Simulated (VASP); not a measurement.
Set up this calculation in VASP 6.6.1, as the native input.

| Item | Value |
| --- | --- |
| Task | single point |
| Functional | PBE |
| Potentials or basis | VASP PAW PBE potentials, release 64 (B, N) |
| Cutoff | 600 eV |
| k mesh | 8 × 8 × 8 |
| Occupations | gaussian, width 0.2 eV |
| Spin | no spin polarisation |
| Dipole correction | no |
| Further INCAR settings | ALGO = Normal; EDIFF = 1e-06; NBANDS = 15 |

The structure of B3N lies in POSCAR:

```
B3N
1.0
    1.2770892598      0.7373278297      4.8341111251
   -1.2770892598      0.7373278297      4.8341111251
    0.0000000000     -1.4746556540      4.8341111260
B N
3 1
Direct
   -0.0198565417     -0.0198565417     -0.0198565417
    0.3864017213      0.3864017213      0.3864017213
    0.5049492833      0.5049492833      0.5049492833
    0.8785055371      0.8785055371      0.8785055371
```

One way to write it, as run:

INCAR

```
  PREC = Accurate
  ENCUT = 600
  EDIFF = 1E-6
  ISMEAR = 0
  SIGMA = 0.2
  LREAL = False
  LASPH = True
  NELM = 120
  ALGO = Normal
  ISIF = 2
  LWAVE = False
  LCHARG = True
  GGA = PE
  LELF = True
  LVHAR = True
  NBANDS = 15
  GGA_COMPAT = False
```

KPOINTS

```
regular mesh
0
Gamma
  8 8 8
```

Potentials or basis: VASP PAW PBE potentials, release 64 (B, N).

Run with:

```bash
$ cat potpaw_PBE.64/B/POTCAR potpaw_PBE.64/N/POTCAR > POTCAR
$ mpirun -np 1 vasp_std > vasp.out
```

It gave:

```yaml
Pressure: -0.1 GPa
Largest_force: 0.048 eV/Å
Band_gap_on_the_k_mesh: zero (bands 7 and 8 overlap by 7.98 eV)
```

Run time: 2 min on 1 thread of Intel(R) Xeon(R) Processor (Emerald Rapids), on a shared host, peak memory 0.23 GiB.
